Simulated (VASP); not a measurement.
# Ni (Fm-3m) in VASP: single point with PBEsol+D3(BJ)

Aim: the single point of Ni with PBEsol+D3(BJ).

All numbers are computed with VASP 6.6.1; they aren't measurements. Logs are shortened: lines on timing, memory, paths and dates and some standing lists are left out, and cuts for length are marked.

## (1) The cell of the first run

Symmetry: Fm-3m, No. 225, cubic system. The conventional cell has a = 3.430 Å, b = 3.430 Å, c = 3.430 Å, α = 90.00°, β = 90.00°, γ = 90.00°. Within 3.2 Å of Ni (site symmetry m-3m) lie 12 Ni at 2.43 Å.

## (2) Single point, PBEsol+D3(BJ), collinear spin, ferromagnetic start

The input, INCAR:

```
SYSTEM = Ni
ALGO = Normal
EDIFF = 1E-6
ENCUT = 600
GGA = PS
GGA_COMPAT = .FALSE.
ISIF = 2
ISMEAR = 0
ISPIN = 2
IVDW = 12
LASPH = .TRUE.
LCHARG = .TRUE.
LELF = .TRUE.
LMAXMIX = 4
LORBIT = 11
LREAL = .FALSE.
LVHAR = .TRUE.
LWAVE = .FALSE.
MAGMOM = 0.81
NBANDS = 15
NELM = 200
PREC = Accurate
SIGMA = 0.1
```

The input, KPOINTS:

```
k-points
0
G
  20 20 20
  0 0 0
```

The input, POSCAR:

```
Ni
1.0
    0.0000000000      1.7149277270      1.7149277270
    1.7149277270      0.0000000000      1.7149277270
    1.7149277270      1.7149277270      0.0000000000
Ni
1
Direct
    0.0000000000      0.0000000000      0.0000000000
```

Potentials or basis: VASP PAW PBE potentials, release 64 (Ni).

Started as:

```console
> cat potpaw_PBE.64/Ni/POTCAR > POTCAR
> mpirun -np 1 vasp_std > vasp.out
```

OUTCAR:

```text
SYSTEM = Ni
   EDIFF = 1E-6
   ENCUT = 600
   GGA = PS
   ISIF = 2
   ISMEAR = 0
   ISPIN = 2
   IVDW = 12
   LASPH = .TRUE.
   LORBIT = 11
   LREAL = .FALSE.
   NELM = 200
   PREC = Accurate
 IVDW          = 12

 ion  position               nearest neighbor table
   1  0.000  0.000  0.000-

  LATTYP: Found a face centered cubic cell.
 ALAT       =     3.4298554540

  Lattice vectors:

 A1 = (   0.0000000000,   1.7149277270,   1.7149277270)
 A2 = (   1.7149277270,   0.0000000000,   1.7149277270)
 A3 = (   1.7149277270,   1.7149277270,   0.0000000000)

Analysis of symmetry for initial positions (statically):
=====================================================================
 Subroutine PRICEL returns:
 Original cell was already a primitive cell.

 Routine SETGRP: Setting up the symmetry group for a
 face centered cubic supercell.

 Subroutine GETGRP returns: Found 48 space group operations
 (whereof 48 operations were pure point group operations)
 out of a pool of 48 trial point group operations.

The static configuration has the point symmetry O_h .

Analysis of symmetry for dynamics (positions and initial velocities):
=====================================================================
 Subroutine PRICEL returns:
 Original cell was already a primitive cell.

 Routine SETGRP: Setting up the symmetry group for a
 face centered cubic supercell.

 Subroutine GETGRP returns: Found 48 space group operations
 (whereof 48 operations were pure point group operations)
 out of a pool of 48 trial point group operations.

The dynamic configuration has the point symmetry O_h .

Analysis of structural, dynamic, and magnetic symmetry:
=====================================================================
 Subroutine PRICEL returns:
 Original cell was already a primitive cell.

 Routine SETGRP: Setting up the symmetry group for a
 face centered cubic supercell.

 Subroutine GETGRP returns: Found 48 space group operations
 (whereof 48 operations were pure point group operations)
 out of a pool of 48 trial point group operations.

The overall configuration has the point symmetry O_h .

 Subroutine INISYM returns: Found 48 space group operations
 (whereof 48 operations are pure point group operations),
 and found     1 'primitive' translations

----------------------------------------------------------------------------------------

                                     Primitive cell

  volume of cell :      10.0871

  direct lattice vectors                    reciprocal lattice vectors
     0.000000000  1.714927727  1.714927727    -0.291557476  0.291557476  0.291557476
     1.714927727  0.000000000  1.714927727     0.291557476 -0.291557476  0.291557476
     1.714927727  1.714927727  0.000000000     0.291557476  0.291557476 -0.291557476

  length of vectors
     2.425274050  2.425274050  2.425274050     0.504992362  0.504992362  0.504992362

  position of ions in fractional coordinates (direct lattice)
     0.000000000  0.000000000  0.000000000

  ion indices of the primitive-cell ions
   primitive index   ion index
                 1           1

----------------------------------------------------------------------------------------

 KPOINTS: k-points

Automatic generation of k-mesh.
 Grid dimensions read from file:
 generate k-points for:   20   20   20

 Generating k-lattice:

  Cartesian coordinates                     Fractional coordinates (reciprocal lattice)
    -0.014577874  0.014577874  0.014577874     0.050000000  0.000000000  0.000000000
     0.014577874 -0.014577874  0.014577874     0.000000000  0.050000000  0.000000000
     0.014577874  0.014577874 -0.014577874     0.000000000  0.000000000  0.050000000

  Length of vectors
     0.025249618  0.025249618  0.025249618

  Shift w.r.t. Gamma in fractional coordinates (k-lattice)
     0.000000000  0.000000000  0.000000000

 Subroutine IBZKPT returns following result:
 ===========================================

 Found    256 irreducible k-points:

 Following reciprocal coordinates:
            Coordinates               Weight
  0.000000  0.000000  0.000000      1.000000
  0.050000  0.000000  0.000000      8.000000
  0.100000  0.000000  0.000000      8.000000
  0.150000  0.000000  0.000000      8.000000
  0.200000  0.000000  0.000000      8.000000
  0.250000  0.000000  0.000000      8.000000
[... 16 lines left out ...]
 -0.400000  0.050000  0.000000     24.000000
 -0.350000  0.050000  0.000000     24.000000
 [... further k-points ...]
   k-points           NKPTS =    256   k-points in BZ     NKDIM =    256   number of bands    NBANDS=     15
   number of dos      NEDOS =    301   number of ions     NIONS =      1
   total plane-waves  NPLWV =   8000
   dimension x,y,z NGX =    20 NGY =   20 NGZ =   20
   dimension x,y,z NGXF=    40 NGYF=   40 NGZF=   40
   ions per type =               1
   NGX,Y,Z   is equivalent  to a cutoff of  13.71, 13.71, 13.71 a.u.
   NGXF,Y,Z  is equivalent  to a cutoff of  27.42, 27.42, 27.42 a.u.
 SYSTEM =  Ni
   PREC   = accura    normal or accurate (medium, high low for compatibility)
   ISTART =      0    job   : 0-new  1-cont  2-samecut
   ICHARG =      2    charge: 1-file 2-atom 10-const
   ISPIN  =      2    spin polarized calculation?
   LNONCOLLINEAR =      F non collinear calculations
   LSORBIT =      F    spin-orbit coupling
   LASPH  =      T    aspherical Exc in radial PAW
   ENCUT  =  600.0 eV  44.10 Ry    6.64 a.u.   4.84  4.84  4.84*2*pi/ulx,y,z
   NELM   =    200;   NELMIN=  2; NELMDL= -5     # of ELM steps
   EDIFF  = 0.1E-05   stopping-criterion for ELM
   LREAL  =      F    real-space projection
   EDIFFG = 0.1E-04   stopping-criterion for IOM
   NSW    =      0    number of steps for IOM
   IBRION =     -1    ionic relax: 0-MD 1-quasi-New 2-CG
   NFREE  =      0    steps in history (QN), initial steepest desc. (CG)
   ISIF   =      2    stress and relaxation
   ISYM   =      2    0-nonsym 1-usesym 2-fastsym
   POTIM  = 0.5000    time-step for ionic-motion
   TEBEG  =    0.0;   TEEND  =   0.0 temperature during run
   PSTRESS=    0.0 pullay stress
   NELECT =      10.0000    total number of electrons
   NUPDOWN=      -1.0000    fix difference up-down
   EMIN   =  10.00;   EMAX   =-10.00  energy-range for DOS
   EFERMI =   0.00;   METHOD = LEGACY
   ISMEAR =     0;   SIGMA  =   0.10  broadening in eV -4-tet -1-fermi 0-gaus
   EFERMI_NEDOS =   21; number of points for ismear=-14 and -15
   IALGO  =     38    algorithm
   IMIX   =      4    mixing-type and parameters
     AMIX     =   0.40;   BMIX     =  1.00
     AMIX_MAG =   1.60;   BMIX_MAG =  1.00
  volume/ion in A,a.u.               =      10.09        68.07
  Fermi-wavevector in a.u.,A,eV,Ry     =   1.632372  3.084735 36.254585  2.664637
  Thomas-Fermi vector in A             =   2.724353
   LORBIT       =     11    0 simple, 1 ext, 2 COOP (PROOUT), +10 PAW based schemes
   GGA     = PS    functional components
   LHFCALC =     F    Hartree Fock is set to
   AEXX    =    0.0000 exact exchange contribution
   IVDW    =    12    specifies the selected vdW correction
   LEPSILON=     F    determine dielectric tensor
   LRPA    =     F    only Hartree local field effects (RPA)
 spin polarized calculation
 Gauss-broadening in eV      SIGMA  =   0.10
  energy-cutoff  :      600.00
  volume of cell :       10.09
 maximum number of plane-waves:       345
   NGX =  9   NGY =  9   NGZ =  9

 number of electron      10.0000000 magnetization       0.8100000

 number of electron       9.9999992 magnetization       0.6183644

 Free energy of the ion-electron system (eV)
  ---------------------------------------------------
  ext. energy  EPLUGINS =         0.00000000
  ---------------------------------------------------
  free energy    TOTEN  =        -6.13349786 eV

  energy without entropy =       -6.12533037  energy(sigma->0) =       -6.12941412

 E-fermi :  10.2998     XC(G=0): -13.8908

 val. band max:       10.2992714067   @ k =   0.4000   0.0000   0.0000
 cond. band min:      10.3007743919   @ k =   0.4500   0.1500   0.0500
 fundamental gap:      0.0015029852
 Fermi energy:        10.2997554158

 spin component 1

 k-point     1 :       0.0000    0.0000    0.0000
  band No.  band energies     occupation
      1       0.6981      1.00000
      2       7.6717      1.00000
      3       7.6717      1.00000
      4       7.6717      1.00000
      5       8.9730      1.00000
      6       8.9730      1.00000
      7      34.6354      0.00000
      8      39.0730      0.00000
      9      39.0730      0.00000
     10      39.0730      0.00000
     11      42.2712      0.00000
     12      42.2712      0.00000
     13      42.2712      0.00000
     14      45.0964      0.00000
[... 401 lines left out ...]
      2       7.7522      1.00000
      3       7.8134      1.00000
      4       7.9100      1.00000
      5       9.3595      1.00000
      6       9.7424      1.00000
      7      20.0344      0.00000
      8      32.7740      0.00000
      9      35.3941      0.00000
     10      37.5889      0.00000
     11      39.4270      0.00000
     12      41.3606      0.00000
     13      45.9433      0.00000
     14      52.9206      0.00000
     15      53.9897      0.00000

 [... further k-points ...]

 spin component 2

 k-point     1 :       0.0000    0.0000    0.0000
  band No.  band energies     occupation
      1       0.6926      1.00000
      2       8.3849      1.00000
      3       8.3849      1.00000
      4       8.3849      1.00000
      5       9.5788      1.00000
      6       9.5788      1.00000
      7      34.5343      0.00000
      8      39.0712      0.00000
      9      39.0712      0.00000
     10      39.0712      0.00000
     11      42.3993      0.00000
     12      42.3993      0.00000
     13      42.3993      0.00000
     14      45.0137      0.00000
[... 401 lines left out ...]
      2       8.2550      1.00000
      3       8.3844      1.00000
      4       8.4370      1.00000
      5      10.0741      0.99929
      6      10.4260      0.03713
      7      20.2982      0.00000
      8      32.7612      0.00000
      9      35.4375      0.00000
     10      37.7022      0.00000
     11      39.4944      0.00000
     12      41.4135      0.00000
     13      46.0415      0.00000
     14      53.0182      0.00000
     15      54.5637      0.00000

 [... further k-points ...]

------------------------ aborting loop because EDIFF is reached ----------------------------------------

 Edisp (eV)   -0.45023

 E8    (eV) :    -0.2951

  FORCE on cell =-STRESS in cart. coord.  units (eV):
  Direction    XX          YY          ZZ          XY          YZ          ZX
  --------------------------------------------------------------------------------------
  -------------------------------------------------------------------------------------
  Total      -0.01950    -0.01950    -0.01950     0.00000     0.00000    -0.00000
  in kB      -3.09770    -3.09770    -3.09770     0.00000     0.00000    -0.00000
  external pressure =       -3.10 kB  Pullay stress =        0.00 kB

 VOLUME and BASIS-vectors are now :
 -----------------------------------------------------------------------------
  energy-cutoff  :      600.00
  volume of cell :       10.09
      direct lattice vectors                 reciprocal lattice vectors
     0.000000000  1.714927727  1.714927727    -0.291557476  0.291557476  0.291557476
     1.714927727  0.000000000  1.714927727     0.291557476 -0.291557476  0.291557476
     1.714927727  1.714927727  0.000000000     0.291557476  0.291557476 -0.291557476

 POSITION                                       TOTAL-FORCE (eV/Angst)
 -----------------------------------------------------------------------------------
      0.00000      0.00000      0.00000         0.000000      0.000000      0.000000
 -----------------------------------------------------------------------------------
    total drift:                                0.000000      0.000000      0.000000

  FREE ENERGIE OF THE ION-ELECTRON SYSTEM (eV)
  ---------------------------------------------------
  free  energy   TOTEN  =        -6.5837252999 eV

  energy  without entropy=       -6.5755578085  energy(sigma->0) =       -6.57964155

 total charge

# of ion       s       p       d       tot
------------------------------------------
    1        0.535   0.575   8.350   9.460

 magnetization (x)

# of ion       s       p       d       tot
------------------------------------------
    1       -0.006  -0.024   0.652   0.622
```

It took 69 s on 1 thread of Intel Xeon (Emerald Rapids), shared host; peak memory 0.2 GiB.

What came out:

```yaml
Free_energy: -6.5837 eV
Pressure: -0.3 GPa
Net_moment: 0.62 μB per cell
Site_moments: Ni +0.62 μB
Valence_electrons_inside_the_program's_atomic_spheres: Ni 9.46
Dispersion_energy_per_atom: -0.450 eV
```

Levels at points of the mesh, in eV from the Fermi level:
Spin up:
```tsv
k point	band 3	band 4	band 5	band 6	band 7	band 8
(0.00, 0.00, 0.00)	-2.63	-2.63	-1.33	-1.33	24.34	28.77
(0.50, 0.00, 0.00)	-2.63	-0.57	-0.57	-0.48	6.20	22.79
(0.50, 0.50, 0.00)	-0.53	-0.41	-0.41	2.44	9.89	15.48
```
Spin down:
| k point | band 1 | band 2 | band 3 | band 4 | band 5 | band 6 | band 7 | band 8 | band 9 | band 10 |
| --- | --- | --- | --- | --- | --- | --- | --- | --- | --- | --- |
| (0.00, 0.00, 0.00) | -9.61 | -1.91 | -1.91 | -1.91 | -0.72 | -0.72 | 24.23 | 28.77 | 28.77 | 28.77 |
| (0.50, 0.00, 0.00) | -4.87 | -2.02 | -2.02 | -0.51 | 0.17 | 0.17 | 6.63 | 22.69 | 26.05 | 26.05 |
| (0.50, 0.50, 0.00) | -4.79 | -4.04 | 0.11 | 0.41 | 0.41 | 2.44 | 10.16 | 15.51 | 15.51 | 20.88 |

Caveat: the PAW data sets were made with another functional, which shifts forces and pressure a little.
